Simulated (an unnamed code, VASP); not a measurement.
TiSb in VASP and in the unnamed code

INCAR

```
  ALGO = Normal
  EDIFF = 1E-8
  ENCUT = 520
  ISIF = 2
  ISMEAR = -1
  LASPH = T
  LCHARG = F
  LEFG = T
  LREAL = F
  LWAVE = F
  NBANDS = 25
  NELM = 100
  PREC = Accurate
  SIGMA = 0.03
```

File KPOINTS:

```
k-points
0
Gamma
  12 12 7
```

POSCAR

```
TiSb
1.0
    4.0622661257      0.0000000000      0.0000000000
   -2.0311330629      3.5180256618      0.0000000000
    0.0000000000      0.0000000000      6.2836000000
Ti Sb
2 2
Direct
    0.0000000000      0.0000000000      0.0000000000
    0.0000000000      0.0000000000      0.5000000000
    0.3333333333      0.6666666667      0.2500000000
    0.6666666667      0.3333333333      0.7500000000
```

Input for the unnamed code:

```yaml
crystal:
  lattice:
    - [4.0622661257, 0.0, 0.0]
    - [-2.0311330629, 3.5180256618, 0.0]
    - [0.0, 0.0, 6.2836]
  atoms:
    - { symbol: Ti, position: [0.0, 0.0, 0.0] }
    - { symbol: Ti, position: [0.0, 0.0, 0.5] }
    - { symbol: Sb, position: [0.3333333333, 0.6666666667, 0.25] }
    - { symbol: Sb, position: [0.6666666667, 0.3333333333, 0.75] }
kpoints:
  mp_grid: { grid: [12, 12, 7] }
scf:
  occupations: { method: fermi_dirac, width: 0.03 }
hamiltonian:
  xc: lda
  pseudopotentials: { kind: all_electron, datasets: crystal }
output:
  forces: true
  stress: true
  eigenvalues: true
  efg: { contact_densities: true }
```

Change from the starting cell: equal xx and yy strain of -1 %, crystal datasets.

Alike in both runs: task electric field gradients; functional LDA; k mesh 12 × 12 × 7; occupations fermi-dirac, width 0.03 eV; no spin polarisation.

|  | VASP | unnamed code |
| --- | --- | --- |
| version | VASP 6.6.1 | unnamed code |
| potentials or method | VASP PAW LDA potentials, release 64 (Ti_sv, Sb), cutoff 520 eV | all-electron PAW with datasets made for the crystal, scalar-relativistic |

|  | VASP | unnamed code | unnamed code less VASP |
| --- | --- | --- | --- |
| pressure (GPa) | -6.9 | -7.1 | -0.23 |
| traceless stress, the component that is largest in VASP (GPa) | -0.54 | -0.57 | -0.036 |
| size of Vzz on the site where it differs most (V/Å²) | 51.9 | 56.0 | +4.07 |

LDA's correlation is that of Perdew and Zunger in VASP and of Perdew and Wang (1992) in the unnamed code. The unnamed code ran all-electron here, and VASP with PAW potentials.

Spin-orbit coupling is off throughout.

Run times:

|  | VASP | unnamed code |
| --- | --- | --- |
| wall time | not given | 36 s |
| run on | 1 core | 1 thread |
| processor | Intel Xeon Platinum 8488C (Sapphire Rapids) | Arm Neoverse V1 |
| launch command | `mpirun -np 1 vasp_std > vasp.out` | `dft run input.yaml --threads 1 --pin off --max-ram 4096MiB --backend cpu --events-out ev --progress --plain --runs-dir out` |

Each run was timed once on a shared host, so it is rough. A run may also have computed things that aren't shown. The unnamed code was a development build. These times show the scale of the cost.
